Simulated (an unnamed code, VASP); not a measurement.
## Ir: VASP beside the unnamed code

File INCAR:

```
SYSTEM = Ir
PREC = Accurate ; ENCUT = 560
EDIFF = 1E-6 ; ISMEAR = 0
SIGMA = 0.15 ; LREAL = .False.
LASPH = .True. ; NELM = 120
ALGO = Normal ; ISIF = 2
LWAVE = .False. ; LCHARG = .False.
NBANDS = 14 ; GGA_COMPAT = .False.
```

KPOINTS

```
regular mesh
0
Gamma
  22 22 22
  0 0 0
```

File POSCAR:

```
Ir
1.0
    0.0000000000      2.1671141334      1.4729874765
    2.1671141334      0.0000000000      1.4729874765
    2.1671141334      2.1671141334      0.0000000000
Ir
1
Direct
    0.0000000000      0.0000000000      0.0000000000
```

Input for the unnamed code:

```yaml
crystal:
  lattice:
    - [0.0, 2.1671141334, 1.4729874765]
    - [2.1671141334, 0.0, 1.4729874765]
    - [2.1671141334, 2.1671141334, 0.0]
  atoms:
    - { symbol: Ir, position: [0.0, 0.0, 0.0] }
basis:
  ecutwfc: 420
kpoints:
  mp_grid: { grid: [22, 22, 22] }
hamiltonian:
  xc: lda
  pseudopotentials: { kind: paw, paw: { folder: soft_1 } }
scf:
  occupations: { method: gaussian, width: 0.15 }
output:
  forces: true
  stress: true
  eigenvalues: true
```

Alike in both runs: task single point; functional LDA; k mesh 22 × 22 × 22; occupations gaussian, width 0.15 eV; no spin polarisation.

|  | VASP | unnamed code |
| --- | --- | --- |
| version | VASP 6.6.1 | unnamed code |
| potentials or method | VASP PAW LDA potentials, release 64 (Ir_sv_GW) | scalar-relativistic, plane waves, PAW |
| plane-wave cutoff (eV) | 560 | 420 |
| valence electrons in the cell | 17 | 17 |

```csv
,VASP,unnamed code,unnamed code less VASP
gap on the k mesh at the Fermi level (eV),none,none,-
pressure (GPa),12.6,13.0,+0.43
"traceless stress, the component that is largest in VASP (GPa)",-16.85,-17.04,-0.188
```

The unnamed code warns that its potentials were made for another functional, while VASP's fit it. LDA's correlation is that of Perdew and Zunger in VASP and of Perdew and Wang (1992) in the unnamed code. A gap of «none» marks a metal or a gap that the smearing closes.

Spin-orbit coupling is off throughout.

Cost of the runs:

- unnamed code: 7.6 s of wall time on 1 thread of an Intel Xeon Platinum 8223CL (Skylake/Cascade Lake), started by `dft run input.yaml --threads 1 --pin off --max-ram 2048MiB --backend cpu --events-out ev --progress --plain --runs-dir out`.

Each run was timed once on a host shared with other jobs, which can slow it. A time includes anything else that the run computed. The unnamed code was a development build.
